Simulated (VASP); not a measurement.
# CrSb2C2 (Cmmm) in VASP: single point with PBE

Aim: the single point of CrSb2C2 with PBE.

Program: VASP 6.6.1. These are calculated values, not measurements. Logs are shortened: lines on timing, memory, paths and dates and some standing lists are left out, and cuts for length are marked.

## Step 1: The cell of the first run

Symmetry: Cmmm, No. 65, orthorhombic system. The conventional cell has a = 5.235 Å, b = 6.905 Å, c = 5.458 Å, α = 90.00°, β = 90.00°, γ = 90.00°. Cr (site symmetry mmm) has 6 Sb at 2.62 to 3.45 Å and 4 C at 3.30 Å within 3.5 Å. Sb (site symmetry mmm) has 4 Cr at 2.62 to 3.45 Å and 4 C at 2.83 Å within 3.5 Å. Within 2.5 Å of Sb (site symmetry mmm) lie 2 C at 1.85 Å. Within 2.0 Å of C (site symmetry 2mm) lie 1 C at 1.53 Å and 1 Sb at 1.85 Å.

The cell was generated, and may not be a known phase.

## Step 2: Single point, PBE, collinear spin, ferromagnetic start

File INCAR:

```
PREC = Accurate
ENCUT = 700
EDIFF = 1E-6
ISMEAR = 0
SIGMA = 0.1
LREAL = F
LASPH = T
NELM = 200
ALGO = Normal
ISIF = 2
LWAVE = F
LCHARG = T
ISPIN = 2
MAGMOM = 3 0 0 0 0
LORBIT = 11
LMAXMIX = 4
GGA = PE
LELF = T
LVHAR = T
NBANDS = 38
GGA_COMPAT = F
```

File KPOINTS:

```
regular mesh
0
Gamma
  4 4 4
```

File POSCAR:

```
CrSb2C2
1.0
    2.6177129900     -3.4525220300      0.0000000000
    2.6177129900      3.4525220300      0.0000000000
    0.0000000000      0.0000000000      5.4580191300
Cr Sb C
1 2 2
Direct
    0.0000000000      0.0000000000      0.0000000000
    0.5000000000      0.5000000000      0.0000000000
    0.0000000000      0.0000000000      0.5000000000
    0.3537960800      0.3537960800      0.5000000000
    0.6462039200      0.6462039200      0.5000000000
```

Potentials or basis: VASP PAW PBE potentials, release 64 (Cr_sv, Sb_d_GW, C).

Launch:

```console
$ cat potpaw_PBE.64/Cr_sv/POTCAR potpaw_PBE.64/Sb_d_GW/POTCAR potpaw_PBE.64/C/POTCAR > POTCAR
$ mpirun -np 1 vasp_std > vasp.out
```

OUTCAR:

```text
PREC = Accurate
   ENCUT = 700
   EDIFF = 1E-6
   ISMEAR = 0
   LREAL = F
   LASPH = T
   NELM = 200
   ISIF = 2
   ISPIN = 2
   LORBIT = 11
   GGA = PE

 ion  position               nearest neighbor table
   1  0.000  0.000  0.000-   2 2.62   2 2.62   3 2.73   3 2.73
   2  0.500  0.500  0.000-   1 2.62   1 2.62
   3  0.000  0.000  0.500-   4 1.85   5 1.85   1 2.73   1 2.73
   4  0.354  0.354  0.500-   5 1.53   3 1.85
   5  0.646  0.646  0.500-   4 1.53   3 1.85

  LATTYP: Found a base centered orthorhombic cell.
 ALAT       =     5.2354259800
 B/A-ratio  =     1.3189077806
 C/A-ratio  =     1.0425167218

  Lattice vectors:

 A1 = (   2.6177129900,  -3.4525220300,   0.0000000000)
 A2 = (   2.6177129900,   3.4525220300,   0.0000000000)
 A3 = (   0.0000000000,   0.0000000000,   5.4580191300)

Analysis of symmetry for initial positions (statically):
=====================================================================
 Subroutine PRICEL returns:
 Original cell was already a primitive cell.

 Routine SETGRP: Setting up the symmetry group for a
 base centered orthorhombic supercell.

 Subroutine GETGRP returns: Found  8 space group operations
 (whereof  8 operations were pure point group operations)
 out of a pool of  8 trial point group operations.

The static configuration has the point symmetry D_2h.

Analysis of symmetry for dynamics (positions and initial velocities):
=====================================================================
 Subroutine PRICEL returns:
 Original cell was already a primitive cell.

 Routine SETGRP: Setting up the symmetry group for a
 base centered orthorhombic supercell.

 Subroutine GETGRP returns: Found  8 space group operations
 (whereof  8 operations were pure point group operations)
 out of a pool of  8 trial point group operations.

The dynamic configuration has the point symmetry D_2h.

Analysis of structural, dynamic, and magnetic symmetry:
=====================================================================
 Subroutine PRICEL returns:
 Original cell was already a primitive cell.

 Routine SETGRP: Setting up the symmetry group for a
 base centered orthorhombic supercell.

 Subroutine GETGRP returns: Found  8 space group operations
 (whereof  8 operations were pure point group operations)
 out of a pool of  8 trial point group operations.

The overall configuration has the point symmetry D_2h.

 Subroutine INISYM returns: Found  8 space group operations
 (whereof  8 operations are pure point group operations),
 and found     1 'primitive' translations

----------------------------------------------------------------------------------------

                                     Primitive cell

  volume of cell :      98.6560

  direct lattice vectors                    reciprocal lattice vectors
     2.617712990 -3.452522030  0.000000000     0.191006425 -0.144821668  0.000000000
     2.617712990  3.452522030  0.000000000     0.191006425  0.144821668  0.000000000
     0.000000000  0.000000000  5.458019130     0.000000000  0.000000000  0.183216654

  length of vectors
     4.332704659  4.332704659  5.458019130     0.239701418  0.239701418  0.183216654

  position of ions in fractional coordinates (direct lattice)
     0.000000000  0.000000000  0.000000000
     0.500000000  0.500000000  0.000000000
     0.000000000  0.000000000  0.500000000
     0.353796080  0.353796080  0.500000000
     0.646203920  0.646203920  0.500000000

  ion indices of the primitive-cell ions
   primitive index   ion index
                 1           1
                 2           2
                 3           3
                 4           4
                 5           5

----------------------------------------------------------------------------------------

 KPOINTS: regular mesh

Automatic generation of k-mesh.
 Grid dimensions read from file:
 generate k-points for:    4    4    4

 Generating k-lattice:

  Cartesian coordinates                     Fractional coordinates (reciprocal lattice)
     0.047751606 -0.036205417  0.000000000     0.250000000 -0.000000000  0.000000000
     0.047751606  0.036205417  0.000000000    -0.000000000  0.250000000  0.000000000
     0.000000000  0.000000000  0.045804163     0.000000000  0.000000000  0.250000000

  Length of vectors
     0.059925355  0.059925355  0.045804163

  Shift w.r.t. Gamma in fractional coordinates (k-lattice)
     0.000000000  0.000000000  0.000000000

 Subroutine IBZKPT returns following result:
 ===========================================

 Found     21 irreducible k-points:

 Following reciprocal coordinates:
            Coordinates               Weight
  0.000000  0.000000  0.000000      1.000000
  0.250000  0.000000  0.000000      4.000000
  0.500000  0.000000  0.000000      2.000000
  0.250000  0.250000  0.000000      2.000000
  0.500000  0.250000  0.000000      4.000000
 -0.250000  0.250000  0.000000      2.000000
[... 13 lines left out ...]
 -0.250000  0.250000  0.500000      2.000000
  0.500000  0.500000  0.500000      1.000000
   k-points           NKPTS =     21   k-points in BZ     NKDIM =     21   number of bands    NBANDS=     38
   number of dos      NEDOS =    301   number of ions     NIONS =      5
   total plane-waves  NPLWV =  76800
   dimension x,y,z NGX =    40 NGY =   40 NGZ =   48
   dimension x,y,z NGXF=    80 NGYF=   80 NGZF=   96
   ions per type =               1   2   2
   NGX,Y,Z   is equivalent  to a cutoff of  15.35, 15.35, 14.62 a.u.
   NGXF,Y,Z  is equivalent  to a cutoff of  30.70, 30.70, 29.24 a.u.
 SYSTEM =  unknown system
   PREC   = accura    normal or accurate (medium, high low for compatibility)
   ISTART =      0    job   : 0-new  1-cont  2-samecut
   ICHARG =      2    charge: 1-file 2-atom 10-const
   ISPIN  =      2    spin polarized calculation?
   LNONCOLLINEAR =      F non collinear calculations
   LSORBIT =      F    spin-orbit coupling
   LASPH  =      T    aspherical Exc in radial PAW
   ENCUT  =  700.0 eV  51.45 Ry    7.17 a.u.   9.35  9.35 11.77*2*pi/ulx,y,z
   NELM   =    200;   NELMIN=  2; NELMDL= -5     # of ELM steps
   EDIFF  = 0.1E-05   stopping-criterion for ELM
   LREAL  =      F    real-space projection
[... 7 lines left out ...]
   TEBEG  =    0.0;   TEEND  =   0.0 temperature during run
   PSTRESS=    0.0 pullay stress
   NELECT =      52.0000    total number of electrons
   NUPDOWN=      -1.0000    fix difference up-down
   EMIN   =  10.00;   EMAX   =-10.00  energy-range for DOS
   EFERMI =   0.00;   METHOD = LEGACY
   ISMEAR =     0;   SIGMA  =   0.10  broadening in eV -4-tet -1-fermi 0-gaus
   EFERMI_NEDOS =   21; number of points for ismear=-14 and -15
   IALGO  =     38    algorithm
   IMIX   =      4    mixing-type and parameters
     AMIX     =   0.40;   BMIX     =  1.00
     AMIX_MAG =   1.60;   BMIX_MAG =  1.00
  volume/ion in A,a.u.               =      19.73       133.15
  Fermi-wavevector in a.u.,A,eV,Ry     =   1.322416  2.499004 23.793652  1.748784
  Thomas-Fermi vector in A             =   2.452099
   LORBIT       =     11    0 simple, 1 ext, 2 COOP (PROOUT), +10 PAW based schemes
   GGA     = PE    functional components
   LHFCALC =     F    Hartree Fock is set to
   AEXX    =    0.0000 exact exchange contribution
   IVDW    =     0    specifies the selected vdW correction
   LEPSILON=     F    determine dielectric tensor
   LRPA    =     F    only Hartree local field effects (RPA)
 spin polarized calculation
 Gauss-broadening in eV      SIGMA  =   0.10
  energy-cutoff  :      700.00
  volume of cell :       98.66
 maximum number of plane-waves:      4167
 NGX is ok and might be reduce to    40

 number of electron      51.9999989 magnetization       3.2384574

 Free energy of the ion-electron system (eV)
  ---------------------------------------------------
  ext. energy  EPLUGINS =         0.00000000
  ---------------------------------------------------
  free energy    TOTEN  =       -26.61828333 eV

  energy without entropy =      -26.60524191  energy(sigma->0) =      -26.61176262

 E-fermi :   5.1841     XC(G=0): -10.1080

 val. band max:        5.1547212457   @ k =   0.2500   0.0000   0.5000
 cond. band min:       5.1977657219   @ k =   0.2500   0.2500   0.5000
 fundamental gap:      0.0430444763
 Fermi energy:         5.1841376493

 spin component 1

 k-point     1 :       0.0000    0.0000    0.0000
  band No.  band energies     occupation
      1     -67.3685      1.00000
      2     -38.7701      1.00000
      3     -38.7422      1.00000
      4     -38.7219      1.00000
      5     -24.5253      1.00000
      6     -24.1571      1.00000
[... 30 lines left out ...]
     37      12.1895      0.00000
     38      12.2836      0.00000
[... 818 lines left out ...]
     37      12.9466      0.00000
     38      13.1726      0.00000
 Fermi energy:         5.1841376493

 spin component 2

 k-point     1 :       0.0000    0.0000    0.0000
  band No.  band energies     occupation
      1     -64.1359      1.00000
      2     -35.8121      1.00000
      3     -35.5771      1.00000
      4     -35.2788      1.00000
      5     -24.5208      1.00000
      6     -24.1664      1.00000
[... 30 lines left out ...]
     37      12.9203      0.00000
     38      13.4898      0.00000
[... 818 lines left out ...]
     37      13.2745      0.00000
     38      13.2784      0.00000

------------------------ aborting loop because EDIFF is reached ----------------------------------------

  FORCE on cell =-STRESS in cart. coord.  units (eV):
  Direction    XX          YY          ZZ          XY          YZ          ZX
  --------------------------------------------------------------------------------------
  -------------------------------------------------------------------------------------
  Total       14.8313085     -2.6571202      0.7623740      0.0000000      0.0000000      0.0000000
  in kB      240.8610164    -43.1517337     12.3809822      0.0000000      0.0000000      0.0000000
  external PRESSURE =      70.0300883 kB  Pullay stress =       0.0000000 kB

 VOLUME and BASIS-vectors are now :
 -----------------------------------------------------------------------------
  energy-cutoff  :      700.00
  volume of cell :       98.66
      direct lattice vectors                 reciprocal lattice vectors
     2.617712990 -3.452522030  0.000000000     0.191006425 -0.144821668  0.000000000
     2.617712990  3.452522030  0.000000000     0.191006425  0.144821668  0.000000000
     0.000000000  0.000000000  5.458019130     0.000000000  0.000000000  0.183216654

 POSITION                                       TOTAL-FORCE (eV/Angst)
 -----------------------------------------------------------------------------------
      0.00000      0.00000      0.00000        -0.000000     -0.000000      0.000000
      2.61771      0.00000      0.00000         0.000000      0.000000      0.000000
      0.00000      0.00000      2.72901         0.000000     -0.000000      0.000000
      1.85227      0.00000      2.72901        12.018536     -0.000000      0.000000
      3.38315      0.00000      2.72901       -12.018536     -0.000000     -0.000000
 -----------------------------------------------------------------------------------
    total drift:                               -0.000000     -0.000000     -0.000000

  FREE ENERGIE OF THE ION-ELECTRON SYSTEM (eV)
  ---------------------------------------------------
  free  energy   TOTEN  =       -26.6182833333 eV

  energy  without entropy=      -26.6052419121  energy(sigma->0) =      -26.61176262

 total charge

# of ion       s       p       d       f       tot
--------------------------------------------------
    1        2.122   5.958   3.697   0.000  11.777
    2        1.333   1.351   9.995   0.014  12.693
    3        1.185   1.707  10.261   0.092  13.245
    4        0.924   1.426   0.000   0.000   2.351
    5        0.924   1.426   0.000   0.000   2.351
--------------------------------------------------
tot          6.489  11.869  23.953   0.105  42.417

 magnetization (x)

# of ion       s       p       d       f       tot
--------------------------------------------------
    1        0.025   0.014   2.880   0.000   2.919
    2       -0.003  -0.231   0.011   0.005  -0.218
    3       -0.013  -0.051   0.028   0.006  -0.030
    4        0.008   0.032   0.000   0.000   0.040
    5        0.008   0.032   0.000   0.000   0.040
--------------------------------------------------
tot          0.025  -0.205   2.919   0.010   2.750
```

Wall time 4.7 min (1 thread of AMD EPYC 9R45 (Zen 5), shared host); peak memory 0.43 GiB.

Results:

- Free energy: -26.6183 eV
- Pressure: 7.0 GPa
- Largest force: 12.019 eV/Å
- Net moment: 3.24 μB per cell
- Site moments: Cr +2.92; Sb -0.22, -0.03; C +0.04 μB
- Valence electrons inside the program's atomic spheres: Cr 11.78; Sb 12.69, 13.24; C 2.35

Forces on the atoms (eV/Å):
```
Cr    0.000   0.000   0.000
Sb    0.000   0.000   0.000
Sb    0.000   0.000   0.000
C    12.019   0.000   0.000
C   -12.019   0.000   0.000
```

Stress tensor (GPa, compression positive):
```
24.09  0.00  0.00
 0.00 -4.32  0.00
 0.00  0.00  1.24
```

Caveat: the k points lie up to 0.38 Å⁻¹ apart; spin-orbit coupling is left out, which moves the levels of the heavy elements; a cell with one magnetic atom can't hold antiferromagnetic order, which such compounds often take; forces of over 1 eV/Å act on the atoms, so gaps and moduli don't describe the material at rest.
